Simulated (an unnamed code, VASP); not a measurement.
One calculation of Bi3H2, two programs

File POSCAR:

```
Bi3H2
1.0
   -2.0422240000      3.3859070000      4.2305820000
    4.0844480000      0.0000000000      0.0000000000
    2.0422240000      3.3859070000     -4.2305820000
Bi H
3 2
Direct
    0.0000000000      0.0000000000      0.0000000000
    0.7032000000      0.5000000000      0.7032000000
    0.2968000000      0.5000000000      0.2968000000
    0.7245000000      0.2245000000      0.2755000000
    0.2755000000      0.7755000000      0.7245000000
```

File INCAR.step1:

```
PREC = Accurate
ENCUT = 550
ISMEAR = -1
SIGMA = 0.1
LREAL = F
LASPH = T
NELM = 120
NBANDS = 32
GGA = PE
ALGO = Normal
EDIFF = 1E-5
LWAVE = T
LCHARG = F
GGA_COMPAT = F
```

The input INCAR.step2:

```
PREC = Accurate
ENCUT = 550
EDIFF = 1E-6
ISMEAR = -1
SIGMA = 0.1
LREAL = F
LASPH = T
NELM = 120
ALGO = Normal
ISIF = 2
LWAVE = F
LCHARG = F
METAGGA = R2SCAN
LMIXTAU = T
NBANDS = 32
ISTART = 1
GGA_COMPAT = F
```

KPOINTS

```
regular mesh
0
Gamma
  8 8 8
```

Input for the unnamed code:

```yaml
crystal:
  lattice:
    - [-2.042224, 3.385907, 4.230582]
    - [4.084448, 0.0, 0.0]
    - [2.042224, 3.385907, -4.230582]
  atoms:
    - { symbol: Bi, position: [0.0, 0.0, 0.0] }
    - { symbol: Bi, position: [0.7032, 0.5, 0.7032] }
    - { symbol: Bi, position: [0.2968, 0.5, 0.2968] }
    - { symbol: H, position: [0.7245, 0.2245, 0.2755] }
    - { symbol: H, position: [0.2755, 0.7755, 0.7245] }
  symmetry: { tolerance: 0.0003 }
kpoints:
  mp_grid: { grid: [8, 8, 8], shift: [0, 0, 0] }
  band_path:
    path:
      - [0.0, 0.0, 0.0]
      - [0.5, 0.0, -0.5]
      - [0.30825679, 0.38348643, -0.30825679]
      - [-0.30825679, 0.61651357, 0.30825679]
      - [0.0, 0.0, 0.0]
      - [0.41013631, 0.0, 0.41013631]
      - [0.58986369, 0.0, -0.41013631]
      - [0.5, 0.0, -0.5]
      - [0.0, 0.0, 0.0]
      - [0.0, 0.5, 0.0]
      - [0.25, 0.5, 0.25]
    npoints: 6
magnetization:
  spin_polarized: false
scf:
  occupations: { method: fermi_dirac }
  lower_state_search: "off"
  max_iter: 200
hamiltonian:
  pseudopotentials: { kind: paw }
  xc: r2scan
basis:
  ecutwfc: 500
  fft_grid_basis: typed
output:
  forces: true
  stress: true
  eigenvalues: true
  bader: true
  populations: true
  elf: true
  write_potential: true
  volumetric_format: npy
  dos:
    e_range: [-12, 8]
    de: 0.05
    projected: { site_lists: { Bi: [Bi], H: [H] } }
checkpoint:
  read: saved_state
```

Alike in both runs: task single point; functional r2SCAN; k mesh 8 × 8 × 8; no spin polarisation.

```csv
,VASP,unnamed code
version,VASP 6.6.1,unnamed code
potentials or method,"VASP PAW PBE potentials, release 64 (Bi_d, H)",PAW plane waves
plane-wave cutoff (eV),550,500
occupations,"fermi-dirac, width 0.1 eV",fermi-dirac
valence electrons in the cell,47,47
```

The unnamed code gave:

| Item | Value |
| --- | --- |
| pressure (GPa) | 7.1 |
| traceless stress, the component that is largest in VASP (GPa) | -12.09 |
| rms of the force components (eV/Å) | 0.096 |

Task: What did VASP give for the same quantities?

Result: Pressure (GPa): 7.0; traceless stress, the component that is largest in VASP (GPa): -12.10; rms of the force components (eV/Å): 0.097.

VASP's potentials were made for PBE, not for r2SCAN. Atom by atom the forces differ by 0.002 eV/Å (rms over components).

Neither program's run includes spin-orbit coupling.
